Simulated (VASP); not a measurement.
# Co3C2 (P-3m1) in VASP: single point with PBE

Aim: the single point of Co3C2 with PBE.

Program: VASP 6.6.1. These are calculated values, not measurements. Logs are shortened: lines on timing, memory, paths and dates and some standing lists are left out, and cuts for length are marked.

## (1) The cell of the first run

It takes space group P-3m1 (No. 164, trigonal). Conventional cell: a = 3.139 Å, b = 3.139 Å, c = 5.023 Å, α = 90.00°, β = 90.00°, γ = 120.00°. Co (site symmetry -3m) has 6 C at 2.18 Å and 6 Co at 2.48 Å within 2.9 Å. Co (site symmetry 3m) has 4 C at 1.87 to 2.10 Å and 6 Co at 2.43 to 2.48 Å within 2.5 Å. C (site symmetry 3m) has 7 Co at 1.87 to 2.18 Å within 2.5 Å.

## (2) Single point, PBE

INCAR

```
SYSTEM = Co3C2
PREC = Accurate
ENCUT = 700
EDIFF = 1E-6
ISMEAR = 0
SIGMA = 0.1
LREAL = .False.
LASPH = .True.
NELM = 120
ALGO = Normal
ISIF = 2
LWAVE = .False.
LCHARG = .False.
GGA = PE
NBANDS = 38
GGA_COMPAT = .False.
```

KPOINTS

```
regular mesh
0
Gamma
  12 12 8
  0 0 0
```

POSCAR

```
Co3C2
1.0
    3.1390665823      0.0000000000      0.0000000000
   -1.5695332911      2.7185114045      0.0000000000
    0.0000000000      0.0000000000      5.0228793551
Co C
3 2
Direct
    0.0000000000      0.0000000000      0.0000000000
    0.3333333333      0.6666666667      0.6615888121
    0.6666666667      0.3333333333      0.3384111879
    0.3333333333      0.6666666667      0.2427971314
    0.6666666667      0.3333333333      0.7572028686
```

Potentials or basis: VASP PAW PBE potentials, release 64 (Co_sv, C).

The run is started by

```
$ cat potpaw_PBE.64/Co_sv/POTCAR potpaw_PBE.64/C/POTCAR > POTCAR
$ mpirun -np 1 vasp_std > vasp.out
```

OUTCAR:

```text
SYSTEM = Co3C2
   PREC = Accurate
   ENCUT = 700
   EDIFF = 1E-6
   ISMEAR = 0
   LREAL = .False.
   LASPH = .True.
   NELM = 120
   ISIF = 2
   GGA = PE

 ion  position               nearest neighbor table
   1  0.000  0.000  0.000-   4 2.18   5 2.18   5 2.18   4 2.18   5 2.18   4 2.18   2 2.48   3 2.48
                             2 2.48   3 2.48   3 2.48   2 2.48
   2  0.333  0.667  0.662-   5 1.87   5 1.87   5 1.87   4 2.10   3 2.43   3 2.43   3 2.43   1 2.48
                             1 2.48   1 2.48
   3  0.667  0.333  0.338-   4 1.87   4 1.87   4 1.87   5 2.10   2 2.43   2 2.43   2 2.43   1 2.48
                             1 2.48   1 2.48
   4  0.333  0.667  0.243-   3 1.87   3 1.87   3 1.87   2 2.10   1 2.18   1 2.18   1 2.18
   5  0.667  0.333  0.757-   2 1.87   2 1.87   2 1.87   3 2.10   1 2.18   1 2.18   1 2.18

  LATTYP: Found a hexagonal cell.
 ALAT       =     3.1390665823
 C/A-ratio  =     1.6001187689

  Lattice vectors:

 A1 = (   3.1390665823,   0.0000000000,   0.0000000000)
 A2 = (  -1.5695332911,   2.7185114045,   0.0000000000)
 A3 = (   0.0000000000,   0.0000000000,   5.0228793551)

Analysis of symmetry for initial positions (statically):
=====================================================================
 Subroutine PRICEL returns:
 Original cell was already a primitive cell.

 Routine SETGRP: Setting up the symmetry group for a
 hexagonal supercell.

 Subroutine GETGRP returns: Found 12 space group operations
 (whereof 12 operations were pure point group operations)
 out of a pool of 24 trial point group operations.

The static configuration has the point symmetry D_3d.

Analysis of symmetry for dynamics (positions and initial velocities):
=====================================================================
 Subroutine PRICEL returns:
 Original cell was already a primitive cell.

 Routine SETGRP: Setting up the symmetry group for a
 hexagonal supercell.

 Subroutine GETGRP returns: Found 12 space group operations
 (whereof 12 operations were pure point group operations)
 out of a pool of 24 trial point group operations.

The dynamic configuration has the point symmetry D_3d.

 Subroutine INISYM returns: Found 12 space group operations
 (whereof 12 operations are pure point group operations),
 and found     1 'primitive' translations

----------------------------------------------------------------------------------------

                                     Primitive cell

  volume of cell :      42.8632

  direct lattice vectors                    reciprocal lattice vectors
     3.139066582  0.000000000  0.000000000     0.318566037  0.183924187  0.000000000
    -1.569533291  2.718511405  0.000000000     0.000000000  0.367848374  0.000000000
     0.000000000  0.000000000  5.022879355     0.000000000  0.000000000  0.199088994

  length of vectors
     3.139066582  3.139066582  5.022879355     0.367848374  0.367848374  0.199088994

  position of ions in fractional coordinates (direct lattice)
     0.000000000  0.000000000  0.000000000
     0.333333333  0.666666667  0.661588812
     0.666666667  0.333333333  0.338411188
     0.333333333  0.666666667  0.242797131
     0.666666667  0.333333333  0.757202869

  ion indices of the primitive-cell ions
   primitive index   ion index
                 1           1
                 2           2
                 3           3
                 4           4
                 5           5

----------------------------------------------------------------------------------------

 KPOINTS: regular mesh

Automatic generation of k-mesh.
 Grid dimensions read from file:
 generate k-points for:   12   12    8

 Generating k-lattice:

  Cartesian coordinates                     Fractional coordinates (reciprocal lattice)
     0.026547170  0.015327016  0.000000000     0.083333333  0.000000000  0.000000000
     0.000000000  0.030654031  0.000000000     0.000000000  0.083333333  0.000000000
     0.000000000  0.000000000  0.024886124     0.000000000  0.000000000  0.125000000

  Length of vectors
     0.030654031  0.030654031  0.024886124

  Shift w.r.t. Gamma in fractional coordinates (k-lattice)
     0.000000000  0.000000000  0.000000000

 Subroutine IBZKPT returns following result:
 ===========================================

 Found    131 irreducible k-points:

 Following reciprocal coordinates:
            Coordinates               Weight
  0.000000  0.000000  0.000000      1.000000
  0.083333 -0.000000  0.000000      6.000000
  0.166667 -0.000000  0.000000      6.000000
  0.250000 -0.000000  0.000000      6.000000
  0.333333  0.000000  0.000000      6.000000
  0.416667 -0.000000  0.000000      6.000000
[... 16 lines left out ...]
  0.166667 -0.000000  0.125000      6.000000
  0.000000  0.166667  0.125000      6.000000
 [... further k-points ...]
   k-points           NKPTS =    131   k-points in BZ     NKDIM =    131   number of bands    NBANDS=     38
   number of dos      NEDOS =    301   number of ions     NIONS =      5
   total plane-waves  NPLWV =  37632
   dimension x,y,z NGX =    28 NGY =   28 NGZ =   48
   dimension x,y,z NGXF=    56 NGYF=   56 NGZF=   96
   ions per type =               3   2
   NGX,Y,Z   is equivalent  to a cutoff of  14.83, 14.83, 15.89 a.u.
   NGXF,Y,Z  is equivalent  to a cutoff of  29.66, 29.66, 31.77 a.u.
 SYSTEM =  Co3C2
   PREC   = accura    normal or accurate (medium, high low for compatibility)
   ISTART =      0    job   : 0-new  1-cont  2-samecut
   ICHARG =      2    charge: 1-file 2-atom 10-const
   ISPIN  =      1    spin polarized calculation?
   LNONCOLLINEAR =      F non collinear calculations
   LSORBIT =      F    spin-orbit coupling
   LASPH  =      T    aspherical Exc in radial PAW
   ENCUT  =  700.0 eV  51.45 Ry    7.17 a.u.   6.77  6.77 10.84*2*pi/ulx,y,z
   NELM   =    120;   NELMIN=  2; NELMDL= -5     # of ELM steps
   EDIFF  = 0.1E-05   stopping-criterion for ELM
   LREAL  =      F    real-space projection
   EDIFFG = 0.1E-04   stopping-criterion for IOM
   NSW    =      0    number of steps for IOM
   IBRION =     -1    ionic relax: 0-MD 1-quasi-New 2-CG
   NFREE  =      0    steps in history (QN), initial steepest desc. (CG)
   ISIF   =      2    stress and relaxation
   ISYM   =      2    0-nonsym 1-usesym 2-fastsym
   POTIM  = 0.5000    time-step for ionic-motion
   TEBEG  =    0.0;   TEEND  =   0.0 temperature during run
   PSTRESS=    0.0 pullay stress
   NELECT =      59.0000    total number of electrons
   NUPDOWN=      -1.0000    fix difference up-down
   EMIN   =  10.00;   EMAX   =-10.00  energy-range for DOS
   EFERMI =   0.00;   METHOD = LEGACY
   ISMEAR =     0;   SIGMA  =   0.10  broadening in eV -4-tet -1-fermi 0-gaus
   EFERMI_NEDOS =   21; number of points for ismear=-14 and -15
   IALGO  =     38    algorithm
   IMIX   =      4    mixing-type and parameters
     AMIX     =   0.40;   BMIX     =  1.00
     AMIX_MAG =   1.60;   BMIX_MAG =  1.00
  volume/ion in A,a.u.               =       8.57        57.85
  Fermi-wavevector in a.u.,A,eV,Ry     =   1.821087  3.441355 45.121787  3.316358
  Thomas-Fermi vector in A             =   2.877526
   LORBIT       =      0    0 simple, 1 ext, 2 COOP (PROOUT), +10 PAW based schemes
   GGA     = PE    functional components
   LHFCALC =     F    Hartree Fock is set to
   AEXX    =    0.0000 exact exchange contribution
   IVDW    =     0    specifies the selected vdW correction
   LEPSILON=     F    determine dielectric tensor
   LRPA    =     F    only Hartree local field effects (RPA)
 non-spin polarized calculation
 Gauss-broadening in eV      SIGMA  =   0.10
  energy-cutoff  :      700.00
  volume of cell :       42.86
 maximum number of plane-waves:      1824
   NGX = 13   NGY = 13   NGZ = 21

 number of electron      58.9999983 magnetization

 Free energy of the ion-electron system (eV)
  ---------------------------------------------------
  ext. energy  EPLUGINS =         0.00000000
  ---------------------------------------------------
  free energy    TOTEN  =       -38.48990087 eV

  energy without entropy =      -38.47949829  energy(sigma->0) =      -38.48469958

 E-fermi :  12.0819     XC(G=0): -13.8852

 val. band max:       12.0785829761   @ k =   0.0000   0.3333   0.2500
 cond. band min:      12.1039397902   @ k =   0.0000   0.3333   0.2500
 fundamental gap:      0.0253568141
 Fermi energy:        12.0819315035

 k-point     1 :       0.0000    0.0000    0.0000
  band No.  band energies     occupation
      1     -83.4575      2.00000
      2     -83.4186      2.00000
      3     -82.9816      2.00000
      4     -46.8448      2.00000
      5     -46.8447      2.00000
      6     -46.7773      2.00000
[... 30 lines left out ...]
     37      19.5582      0.00000
     38      23.7689      0.00000

 k-point     2 :       0.0833   -0.0000    0.0000
  band No.  band energies     occupation
      1     -83.4567      2.00000
      2     -83.4191      2.00000
      3     -82.9815      2.00000
      4     -46.8477      2.00000
      5     -46.8463      2.00000
      6     -46.7817      2.00000
[... 30 lines left out ...]
     37      19.9359      0.00000
     38      23.7172      0.00000

 k-point     3 :       0.1667   -0.0000    0.0000
  band No.  band energies     occupation
      1     -83.4546      2.00000
      2     -83.4205      2.00000
      3     -82.9814      2.00000
      4     -46.8552      2.00000
      5     -46.8504      2.00000
      6     -46.7933      2.00000
[... 30 lines left out ...]
     37      20.7062      0.00000
     38      23.1612      0.00000

 k-point     4 :       0.2500   -0.0000    0.0000
  band No.  band energies     occupation
      1     -83.4515      2.00000
      2     -83.4227      2.00000
      3     -82.9813      2.00000
      4     -46.8631      2.00000
      5     -46.8557      2.00000
      6     -46.8081      2.00000
[... 30 lines left out ...]
     37      21.2916      0.00000
     38      22.2537      0.00000
[... 703 lines left out ...]
      4     -46.8474      2.00000
      5     -46.8470      2.00000
      6     -46.7821      2.00000
[... 30 lines left out ...]
     37      19.9319      0.00000
     38      23.3498      0.00000

 k-point    23 :       0.1667   -0.0000    0.1250
  band No.  band energies     occupation
      1     -83.4546      2.00000
      2     -83.4206      2.00000
      3     -82.9814      2.00000
      4     -46.8545      2.00000
      5     -46.8495      2.00000
      6     -46.7927      2.00000
[... 30 lines left out ...]
     37      20.7053      0.00000
     38      23.0991      0.00000

 k-point    24 :       0.0000    0.1667    0.1250
  band No.  band energies     occupation
      1     -83.4545      2.00000
      2     -83.4206      2.00000
      3     -82.9814      2.00000
      4     -46.8550      2.00000
      5     -46.8513      2.00000
      6     -46.7938      2.00000
[... 30 lines left out ...]
     37      20.6831      0.00000
     38      22.6268      0.00000

 [... further k-points ...]
[... 5 lines left out ...]
  --------------------------------------------------------------------------------------
  -------------------------------------------------------------------------------------
  Total       -0.2756177     -0.2756177     -0.3011130     -0.0000000      0.0000000      0.0000000
  in kB      -10.3022786    -10.3022786    -11.2552624     -0.0000000      0.0000000      0.0000000
  external PRESSURE =     -10.6199399 kB  Pullay stress =       0.0000000 kB

 VOLUME and BASIS-vectors are now :
 -----------------------------------------------------------------------------
  energy-cutoff  :      700.00
  volume of cell :       42.86
      direct lattice vectors                 reciprocal lattice vectors
     3.139066582  0.000000000  0.000000000     0.318566037  0.183924187  0.000000000
    -1.569533291  2.718511405  0.000000000     0.000000000  0.367848374  0.000000000
     0.000000000  0.000000000  5.022879355     0.000000000  0.000000000  0.199088994

 POSITION                                       TOTAL-FORCE (eV/Angst)
 -----------------------------------------------------------------------------------
      0.00000      0.00000      0.00000        -0.000000      0.000000      0.000000
     -0.00000      1.81234      3.32308        -0.000000      0.000000     -0.009210
      1.56953      0.90617      1.69980         0.000000     -0.000000      0.009210
     -0.00000      1.81234      1.21954        -0.000000      0.000000     -0.011654
      1.56953      0.90617      3.80334        -0.000000      0.000000      0.011654
 -----------------------------------------------------------------------------------
    total drift:                                0.000000      0.000000      0.000000

  FREE ENERGIE OF THE ION-ELECTRON SYSTEM (eV)
  ---------------------------------------------------
  free  energy   TOTEN  =       -38.4899008666 eV

  energy  without entropy=      -38.4794982949  energy(sigma->0) =      -38.48469958
```

It took 3.1 min on 1 thread of Intel Xeon Platinum 8559C (Emerald Rapids), shared host; peak memory 0.37 GiB.

Results:

```yaml
Free_energy: -38.4899 eV
Pressure: -1.1 GPa
Largest_force: 0.012 eV/Å
Band_gap_on_the_k_mesh: zero (an odd number of electrons rules out a gap without spin polarisation)
```

Forces on the atoms (eV/Å):
```
Co   0.000  0.000  0.000
Co   0.000  0.000 -0.009
Co   0.000  0.000  0.009
C    0.000  0.000 -0.012
C    0.000  0.000  0.012
```

Stress tensor (GPa, compression positive):
```
-1.03  0.00  0.00
 0.00 -1.03  0.00
 0.00  0.00 -1.13
```

Levels at points of the mesh, in eV from the Fermi level:
```tsv
k point	band 28	band 29	band 30	band 31	band 32	band 33
(0.00, 0.00, 0.00)	-0.87	-0.87	-0.73	2.84	3.68	3.68
(0.50, 0.00, 0.00)	-0.99	-0.78	-0.58	0.10	0.88	1.18
(0.00, 0.00, 0.50)	-1.35	0.07	0.07	3.16	3.45	3.45
(0.50, 0.00, 0.50)	-1.01	-0.84	-0.52	0.91	1.77	1.81
```

Caveat: the run has no spin polarisation. Spin polarisation is off, so any magnetic state and its effect on volume and gap are missing.

The gap in the log of VASP goes by the Fermi energy; the results here count the filled bands.